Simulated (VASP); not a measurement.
# CdH (P6_3/mmc) in VASP: further runs

The runs below take CdH through single point, relaxation of cell and atoms, with PBE.

Program: VASP 6.6.1. These are calculated values, not measurements. Logs are shortened: lines on timing, memory, paths and dates and some standing lists are left out, and cuts for length are marked.

## 1. The cell of the first run

The structure is hexagonal, space group P6_3/mmc (No. 194). The conventional cell has a = 3.384 Å, b = 3.384 Å, c = 5.575 Å, α = 90.00°, β = 90.00°, γ = 120.00°. Cd (site symmetry -6m2) has 6 H at 2.40 Å within 3.2 Å. Within 3.2 Å of H (site symmetry -3m) lie 6 Cd at 2.40 Å and 2 H at 2.79 Å.

## 2. Single point, PBE

Contents of INCAR:

```
PREC     = Accurate       # precision mode
ENCUT    = 520            # plane-wave cutoff, eV
EDIFF    = 1E-6           # SCF threshold, eV
ISMEAR   = 0              # smearing method
SIGMA    = 0.1            # smearing width, eV
LREAL    = F              # projectors in reciprocal space
LASPH    = T              # aspherical terms in the spheres
NELM     = 100            # most SCF steps
ALGO     = Normal         # electronic algorithm
ISIF     = 2              # what is computed and relaxed
LWAVE    = F              # write WAVECAR
LCHARG   = F              # write CHGCAR
GGA      = PE             # functional
NBANDS   = 21             # bands
```

Contents of KPOINTS:

```
regular mesh
0
Gamma
  6 6 4
```

Contents of POSCAR:

```
CdH
1.0
    3.3840000000      0.0000000000      0.0000000000
   -1.6920000000      2.9306299700      0.0000000000
    0.0000000000      0.0000000000      5.5754433000
Cd H
2 2
Direct
    0.3333333300      0.6666666700      0.7500000000
    0.6666666700      0.3333333300      0.2500000000
    0.0000000000      0.0000000000      0.0000000000
    0.0000000000      0.0000000000      0.5000000000
```

Potentials or basis: VASP PAW PBE potentials, release 64 (Cd, H).

Command:

```bash
$ cat potpaw_PBE.64/Cd/POTCAR potpaw_PBE.64/H/POTCAR > POTCAR
$ mpirun -np 1 vasp_std > vasp.out
```

OUTCAR:

```text
PREC = Accurate
   ENCUT = 520
   EDIFF = 1E-6
   ISMEAR = 0
   LREAL = F
   LASPH = T
   NELM = 100
   ISIF = 2
   GGA = PE

 ion  position               nearest neighbor table
   1  0.333  0.667  0.750-   2 3.40   2 3.40   2 3.40   2 3.40   2 3.40   2 3.40
   2  0.667  0.333  0.250-   1 3.40   1 3.40   1 3.40   1 3.40   1 3.40   1 3.40
   3  0.000  0.000  0.000-
   4  0.000  0.000  0.500-

  LATTYP: Found a hexagonal cell.
 ALAT       =     3.3840000000
 C/A-ratio  =     1.6475896277

  Lattice vectors:

 A1 = (   3.3840000000,   0.0000000000,   0.0000000000)
 A2 = (  -1.6920000000,   2.9306299700,   0.0000000000)
 A3 = (   0.0000000000,   0.0000000000,   5.5754433000)

Analysis of symmetry for initial positions (statically):
=====================================================================
 Subroutine PRICEL returns:
 Original cell was already a primitive cell.

 Routine SETGRP: Setting up the symmetry group for a
 hexagonal supercell.

 Subroutine GETGRP returns: Found 24 space group operations
 (whereof 12 operations were pure point group operations)
 out of a pool of 24 trial point group operations.

The static configuration has the point symmetry D_3d.
 The point group associated with its full space group is D_6h.

Analysis of symmetry for dynamics (positions and initial velocities):
=====================================================================
 Subroutine PRICEL returns:
 Original cell was already a primitive cell.

 Routine SETGRP: Setting up the symmetry group for a
 hexagonal supercell.

 Subroutine GETGRP returns: Found 24 space group operations
 (whereof 12 operations were pure point group operations)
 out of a pool of 24 trial point group operations.

The dynamic configuration has the point symmetry D_3d.
 The point group associated with its full space group is D_6h.

 Subroutine INISYM returns: Found 24 space group operations
 (whereof 12 operations are pure point group operations),
 and found     1 'primitive' translations

----------------------------------------------------------------------------------------

                                     Primitive cell

  volume of cell :      55.2931

  direct lattice vectors                    reciprocal lattice vectors
     3.384000000  0.000000000  0.000000000     0.295508274  0.170611781  0.000000000
    -1.692000000  2.930629970  0.000000000     0.000000000  0.341223563  0.000000000
     0.000000000  0.000000000  5.575443300     0.000000000  0.000000000  0.179357936

  length of vectors
     3.384000000  3.384000003  5.575443300     0.341223563  0.341223563  0.179357936

  position of ions in fractional coordinates (direct lattice)
     0.333333330  0.666666670  0.750000000
     0.666666670  0.333333330  0.250000000
     0.000000000  0.000000000  0.000000000
     0.000000000  0.000000000  0.500000000

  ion indices of the primitive-cell ions
   primitive index   ion index
                 1           1
                 2           2
                 3           3
                 4           4

----------------------------------------------------------------------------------------

 KPOINTS: regular mesh

Automatic generation of k-mesh.
 Grid dimensions read from file:
 generate k-points for:    6    6    4

 Generating k-lattice:

  Cartesian coordinates                     Fractional coordinates (reciprocal lattice)
     0.049251379  0.028435297  0.000000000     0.166666667  0.000000000  0.000000000
     0.000000000  0.056870594  0.000000000     0.000000000  0.166666667  0.000000000
     0.000000000  0.000000000  0.044839484     0.000000000  0.000000000  0.250000000

  Length of vectors
     0.056870594  0.056870594  0.044839484

  Shift w.r.t. Gamma in fractional coordinates (k-lattice)
     0.000000000  0.000000000  0.000000000

 Subroutine IBZKPT returns following result:
 ===========================================

 Found     21 irreducible k-points:

 Following reciprocal coordinates:
            Coordinates               Weight
  0.000000  0.000000  0.000000      1.000000
  0.166667  0.000000  0.000000      6.000000
  0.333333  0.000000  0.000000      6.000000
  0.500000  0.000000  0.000000      3.000000
  0.166667  0.166667  0.000000      6.000000
  0.333333  0.166667  0.000000     12.000000
[... 13 lines left out ...]
  0.333333  0.166667  0.500000     12.000000
  0.333333  0.333333  0.500000      2.000000
   k-points           NKPTS =     21   k-points in BZ     NKDIM =     21   number of bands    NBANDS=     21
   number of dos      NEDOS =    301   number of ions     NIONS =      4
   total plane-waves  NPLWV =  32928
   dimension x,y,z NGX =    28 NGY =   28 NGZ =   42
   dimension x,y,z NGXF=    56 NGYF=   56 NGZF=   84
   ions per type =               2   2
   NGX,Y,Z   is equivalent  to a cutoff of  13.76, 13.76, 12.52 a.u.
   NGXF,Y,Z  is equivalent  to a cutoff of  27.51, 27.51, 25.05 a.u.
 SYSTEM =  unknown system
   PREC   = accura    normal or accurate (medium, high low for compatibility)
   ISTART =      0    job   : 0-new  1-cont  2-samecut
   ICHARG =      2    charge: 1-file 2-atom 10-const
   ISPIN  =      1    spin polarized calculation?
   LNONCOLLINEAR =      F non collinear calculations
   LSORBIT =      F    spin-orbit coupling
   LASPH  =      T    aspherical Exc in radial PAW
   ENCUT  =  520.0 eV  38.22 Ry    6.18 a.u.   6.29  6.29 10.37*2*pi/ulx,y,z
   NELM   =    100;   NELMIN=  2; NELMDL= -5     # of ELM steps
   EDIFF  = 0.1E-05   stopping-criterion for ELM
   LREAL  =      F    real-space projection
   EDIFFG = 0.1E-04   stopping-criterion for IOM
   NSW    =      0    number of steps for IOM
   IBRION =     -1    ionic relax: 0-MD 1-quasi-New 2-CG
   NFREE  =      0    steps in history (QN), initial steepest desc. (CG)
   ISIF   =      2    stress and relaxation
   ISYM   =      2    0-nonsym 1-usesym 2-fastsym
   POTIM  = 0.5000    time-step for ionic-motion
   TEBEG  =    0.0;   TEEND  =   0.0 temperature during run
   PSTRESS=    0.0 pullay stress
   NELECT =      26.0000    total number of electrons
   NUPDOWN=      -1.0000    fix difference up-down
   EMIN   =  10.00;   EMAX   =-10.00  energy-range for DOS
   EFERMI =   0.00;   METHOD = LEGACY
   ISMEAR =     0;   SIGMA  =   0.10  broadening in eV -4-tet -1-fermi 0-gaus
   EFERMI_NEDOS =   21; number of points for ismear=-14 and -15
   IALGO  =     38    algorithm
   IMIX   =      4    mixing-type and parameters
     AMIX     =   0.40;   BMIX     =  1.00
     AMIX_MAG =   1.60;   BMIX_MAG =  1.00
  volume/ion in A,a.u.               =      13.82        93.28
  Fermi-wavevector in a.u.,A,eV,Ry     =   1.273041  2.405699 22.050053  1.620633
  Thomas-Fermi vector in A             =   2.405886
   LORBIT       =      0    0 simple, 1 ext, 2 COOP (PROOUT), +10 PAW based schemes
   GGA     = PE    functional components
   LHFCALC =     F    Hartree Fock is set to
   AEXX    =    0.0000 exact exchange contribution
   IVDW    =     0    specifies the selected vdW correction
   LEPSILON=     F    determine dielectric tensor
   LRPA    =     F    only Hartree local field effects (RPA)
 non-spin polarized calculation
 Gauss-broadening in eV      SIGMA  =   0.10
  energy-cutoff  :      520.00
  volume of cell :       55.29
 maximum number of plane-waves:      1521
 NGX is ok and might be reduce to    28

 number of electron      26.0000003 magnetization

 Free energy of the ion-electron system (eV)
  ---------------------------------------------------
  ext. energy  EPLUGINS =         0.00000000
  ---------------------------------------------------
  free energy    TOTEN  =        -6.02623055 eV

  energy without entropy =       -6.02155773  energy(sigma->0) =       -6.02389414

 E-fermi :   2.0450     XC(G=0): -10.4419

 val. band max:        1.9465995815   @ k =   0.3333   0.0000   0.2500
 cond. band min:       2.0458124362   @ k =   0.5000   0.0000   0.2500
 fundamental gap:      0.0992128548
 Fermi energy:         2.0449659747

 k-point     1 :       0.0000    0.0000    0.0000
  band No.  band energies     occupation
      1      -7.2200      2.00000
      2      -6.9388      2.00000
      3      -6.6772      2.00000
      4      -6.6651      2.00000
      5      -6.6651      2.00000
      6      -6.5964      2.00000
[... 13 lines left out ...]
     20      13.3613      0.00000
     21      14.8082      0.00000

 k-point     2 :       0.1667    0.0000    0.0000
  band No.  band energies     occupation
      1      -6.9739      2.00000
      2      -6.8017      2.00000
      3      -6.7006      2.00000
      4      -6.6404      2.00000
      5      -6.6285      2.00000
      6      -6.5458      2.00000
[... 13 lines left out ...]
     20      14.4498      0.00000
     21      14.5400      0.00000

 k-point     3 :       0.3333    0.0000    0.0000
  band No.  band energies     occupation
      1      -7.1137      2.00000
      2      -7.0482      2.00000
      3      -6.7916      2.00000
      4      -6.6375      2.00000
      5      -6.5354      2.00000
      6      -6.5007      2.00000
[... 13 lines left out ...]
     20      12.8674      0.00000
     21      14.9313      0.00000
[... 385 lines left out ...]
 k-point    20 :       0.3333    0.1667    0.5000
  band No.  band energies     occupation
      1      -7.1086      2.00000
      2      -7.1086      2.00000
      3      -6.7884      2.00000
      4      -6.7884      2.00000
      5      -6.5263      2.00000
      6      -6.5263      2.00000
[... 13 lines left out ...]
     20      11.5034      0.00000
     21      14.5087      0.00000

 k-point    21 :       0.3333    0.3333    0.5000
  band No.  band energies     occupation
      1      -6.9801      2.00000
      2      -6.9801      2.00000
      3      -6.8300      2.00000
      4      -6.8300      2.00000
      5      -6.4958      2.00000
      6      -6.4958      2.00000
[... 13 lines left out ...]
     20      11.0998      0.00000
     21      14.5009      0.00000

------------------------ aborting loop because EDIFF is reached ----------------------------------------

  FORCE on cell =-STRESS in cart. coord.  units (eV):
  Direction    XX          YY          ZZ          XY          YZ          ZX
  --------------------------------------------------------------------------------------
  -------------------------------------------------------------------------------------
  Total        0.1983283      0.1983283     -0.2337485      0.0000000      0.0000000      0.0000000
  in kB        5.7467787      5.7467788     -6.7731180      0.0000000      0.0000000      0.0000000
  external PRESSURE =       1.5734798 kB  Pullay stress =       0.0000000 kB

 VOLUME and BASIS-vectors are now :
 -----------------------------------------------------------------------------
  energy-cutoff  :      520.00
  volume of cell :       55.29
      direct lattice vectors                 reciprocal lattice vectors
     3.384000000  0.000000000  0.000000000     0.295508274  0.170611781  0.000000000
    -1.692000000  2.930629970  0.000000000     0.000000000  0.341223563  0.000000000
     0.000000000  0.000000000  5.575443300     0.000000000  0.000000000  0.179357936

 POSITION                                       TOTAL-FORCE (eV/Angst)
 -----------------------------------------------------------------------------------
     -0.00000      1.95375      4.18158         0.000000      0.000000      0.000000
      1.69200      0.97688      1.39386        -0.000000     -0.000000      0.000000
      0.00000      0.00000      0.00000         0.000000      0.000000      0.000000
      0.00000      0.00000      2.78772        -0.000000      0.000000      0.000000
 -----------------------------------------------------------------------------------
    total drift:                               -0.000003      0.000001     -0.000000

  FREE ENERGIE OF THE ION-ELECTRON SYSTEM (eV)
  ---------------------------------------------------
  free  energy   TOTEN  =        -6.0262305454 eV

  energy  without entropy=       -6.0215577343  energy(sigma->0) =       -6.02389414
```

Run time: 40 s. Hardware: 1 thread of Oxide Virtual Turin-like, shared host; peak memory 0.14 GiB.

What came out:

```yaml
Free_energy: -6.0262 eV
Pressure: 0.2 GPa
Band_gap_on_the_k_mesh: zero (bands 13 and 14 overlap by 3.74 eV)
```

Levels at points of the mesh, in eV from the Fermi level:
```tsv
k point	band 11	band 12	band 13	band 14	band 15	band 16
(0.00, 0.00, 0.00)	-8.26	-5.24	-2.23	4.30	7.61	10.14
(0.50, 0.00, 0.00)	-5.35	-2.82	-1.58	1.66	2.18	2.32
(0.00, 0.00, 0.50)	-7.91	-7.91	2.15	2.15	7.26	7.26
(0.50, 0.00, 0.50)	-4.03	-4.03	-1.56	-1.56	4.58	4.58
```

## 3. Single point, PBE

This run uses another cell than the first one, of 13.52 Å³/atom.

Contents of INCAR:

```
PREC = Accurate
ENCUT = 520
EDIFF = 1E-6
ISMEAR = 0
SIGMA = 0.1
LREAL = F
LASPH = T
NELM = 80
ALGO = Fast
ISIF = 2
LWAVE = F
LCHARG = F
GGA = PE
NBANDS = 21
```

Contents of KPOINTS:

```
Automatic mesh
0
Gamma
  12 12 10
```

Contents of POSCAR:

```
CdH
1.0
    3.6363760365      0.0000000000      0.0000000000
   -1.8181880182      3.1491940253      0.0000000000
    0.0000000000      0.0000000000      4.7212729160
Cd H
2 2
Direct
    0.3333333333      0.6666666667      0.7500000000
    0.6666666667      0.3333333333      0.2500000000
    0.0000000000      0.0000000000      0.0000000000
    0.0000000000      0.0000000000      0.5000000000
```

Potentials or basis: VASP PAW PBE potentials, release 64 (Cd, H).

Command:

```bash
$ cat potpaw_PBE.64/Cd/POTCAR potpaw_PBE.64/H/POTCAR > POTCAR
$ mpirun -np 1 vasp_std > vasp.out
```

Run time: 3.2 min. Hardware: 1 thread of Oxide Virtual Turin-like, shared host; peak memory 0.21 GiB.

Results (log left out):

```
Free energy            : -6.1109 eV
Pressure               : 0.2 GPa
Band gap on the k mesh : zero (bands 13 and 14 overlap by 5.53 eV)
```

Levels at points of the mesh, in eV from the Fermi level:
| k point | band 11 | band 12 | band 13 | band 14 | band 15 | band 16 |
| --- | --- | --- | --- | --- | --- | --- |
| (0.00, 0.00, 0.00) | -8.38 | -3.95 | 0.27 | 2.86 | 6.86 | 7.39 |
| (0.50, 0.00, 0.00) | -5.99 | -3.88 | -0.86 | 2.83 | 2.92 | 3.15 |
| (0.00, 0.00, 0.50) | -7.60 | -7.60 | 3.46 | 3.46 | 8.50 | 8.50 |
| (0.50, 0.00, 0.50) | -4.16 | -4.16 | -2.07 | -2.07 | 4.45 | 4.45 |

## 4. Single point, PBE

This run uses another cell than the first one, of 13.53 Å³/atom.

Contents of INCAR:

```
SYSTEM = CdH
ALGO = Fast
EDIFF = 1E-6
ENCUT = 520
GGA = PE
ISIF = 2
ISMEAR = 0
LASPH = .True.
LCHARG = .False.
LREAL = .False.
LWAVE = .False.
NBANDS = 21
NELM = 80
PREC = Accurate
SIGMA = 0.1
```

Contents of KPOINTS:

```
k-points
0
Gamma
  18 18 8
  0 0 0
```

Contents of POSCAR:

```
CdH
1.0
    3.6421847098      0.0000000000      0.0000000000
   -1.8210923549      3.1542244839      0.0000000000
    0.0000000000      0.0000000000      4.7103661449
Cd H
2 2
Direct
    0.3333333333      0.6666666667      0.7500000000
    0.6666666667      0.3333333333      0.2500000000
    0.0000000000      0.0000000000      0.0000000000
    0.0000000000      0.0000000000      0.5000000000
```

Command:

```bash
$ cat potpaw_PBE.64/Cd/POTCAR potpaw_PBE.64/H/POTCAR > POTCAR
$ mpirun -np 1 vasp_std > vasp.out
```

Wall time 4.4 min (1 thread of Oxide Virtual Turin-like, shared host); peak memory 0.27 GiB.

The run converged. Its results:

```
Free energy            : -6.1157 eV
Pressure               : 0.2 GPa
Band gap on the k mesh : zero (bands 13 and 14 overlap by 5.54 eV)
```

Levels at points of the mesh, in eV from the Fermi level:
```csv
k point,band 11,band 12,band 13,band 14,band 15,band 16
"(0.00, 0.00, 0.00)",-8.39,-3.91,0.32,2.84,6.86,7.34
"(0.50, 0.00, 0.00)",-5.99,-3.89,-0.83,2.85,2.91,3.12
"(0.00, 0.00, 0.50)",-7.58,-7.58,3.46,3.46,8.53,8.53
"(0.50, 0.00, 0.50)",-4.15,-4.15,-2.08,-2.08,4.43,4.43
```

## 5. Relaxation of cell and atoms, PBE

This run uses another cell than the first one, of 13.53 Å³/atom.

Contents of INCAR:

```
PREC = Accurate ; ENCUT = 600
EDIFF = 1E-6 ; ISMEAR = 0
SIGMA = 0.1 ; LREAL = F
LASPH = T ; NELM = 100
ALGO = Fast ; ISIF = 3
LWAVE = F ; LCHARG = F
GGA = PE ; IBRION = 2
NSW = 100 ; EDIFFG = -0.01
```

Contents of KPOINTS:

```
Automatic mesh
0
Gamma
  12 12 10
```

POSCAR is that of step 4.

Command:

```bash
$ cat potpaw_PBE.64/Cd/POTCAR potpaw_PBE.64/H/POTCAR > POTCAR
$ mpirun -np 1 vasp_std > vasp.out
```

Wall time 5.5 min (1 thread of Oxide Virtual Turin-like, shared host); peak memory 0.24 GiB.

The run converged. Its results:

- Free energy: -6.1107 eV
- Relaxed volume: 13.55 Å³/atom
- Relaxed cell: a = 3.640 Å, b = 3.640 Å, c = 4.723 Å, α = 90.00°, β = 90.00°, γ = 120.00°
- Space group after relaxing (to 0.1 Å): P6_3/mmc (No. 194)
- Energy gained by relaxing: 0.1 meV/atom
- Ionic steps: 3
- Pressure after relaxing: 0.0 GPa
- Band gap on the k mesh: zero (bands 13 and 14 overlap by 5.53 eV)

Stress tensor (GPa, compression positive):
```
-0.05  0.00  0.00
 0.00 -0.05  0.00
 0.00  0.00  0.11
```

The path:
| step | energy change (eV) | largest force (eV/Å) | pressure (GPa) | volume (Å³) |
| --- | --- | --- | --- | --- |
| 1 | 0.0000 | 0.0000 | 0.09 | 54.11 |
| 2 | -0.0002 | 0.0000 | 0.02 | 54.17 |
| 3 | -0.0003 | 0.0000 | 0.01 | 54.20 |

Final structure:
```xyz
4
Lattice="3.6405 0.0000 0.0000 -1.8202 3.1528 0.0000 0.0000 0.0000 4.7227" Properties=species:S:1:pos:R:3 pbc="T T T"
Cd    0.0000    2.1018    3.5420
Cd    1.8202    1.0509    1.1807
H     0.0000    0.0000    4.7227
H     0.0000    0.0000    2.3613
```

Levels at points of the mesh, in eV from the Fermi level:
```
           k point  band 10  band 11  band 12  band 13  band 14  band 15  band 16  band 17
(0.00, 0.00, 0.00)    -8.38    -8.38    -3.93     0.28     2.86     6.85     7.37     7.37
(0.50, 0.00, 0.00)    -8.24    -5.97    -3.87    -0.85     2.84     2.91     3.14     3.30
(0.00, 0.00, 0.50)    -8.44    -7.58    -7.58     3.46     3.46     8.50     8.50     8.55
(0.50, 0.00, 0.50)    -8.47    -4.14    -4.14    -2.07    -2.07     4.44     4.44     5.54
```

## 6. Overview

```csv
task,cell,k mesh,cutoff (eV),gap on the mesh (eV),pressure (GPa)
single point,"a = 3.384, b = 3.384, c = 5.575 Å, angles 90.0, 90.0, 120.0°, 4 atoms",6 × 6 × 4,520,none,0.2
single point,"a = 3.636, b = 3.636, c = 4.721 Å, angles 90.0, 90.0, 120.0°, 4 atoms",12 × 12 × 10,520,none,0.2
single point,"a = 3.642, b = 3.642, c = 4.710 Å, angles 90.0, 90.0, 120.0°, 4 atoms",18 × 18 × 8,520,none,0.2
relaxation of cell and atoms,"relaxed from a = 3.642, b = 3.642, c = 4.710 Å, angles 90.0, 90.0, 120.0°, 4 atoms",12 × 12 × 10,600,none,0.0
```

Alike in all rows: level PBE; potentials or basis VASP PAW PBE potentials, release 64 (Cd, H); no spin polarisation; smearing gaussian 0.1 eV.

Absolute energies hang on the potentials; compare differences alone.

The gap in the log of VASP goes by the Fermi energy; the results here count the filled bands.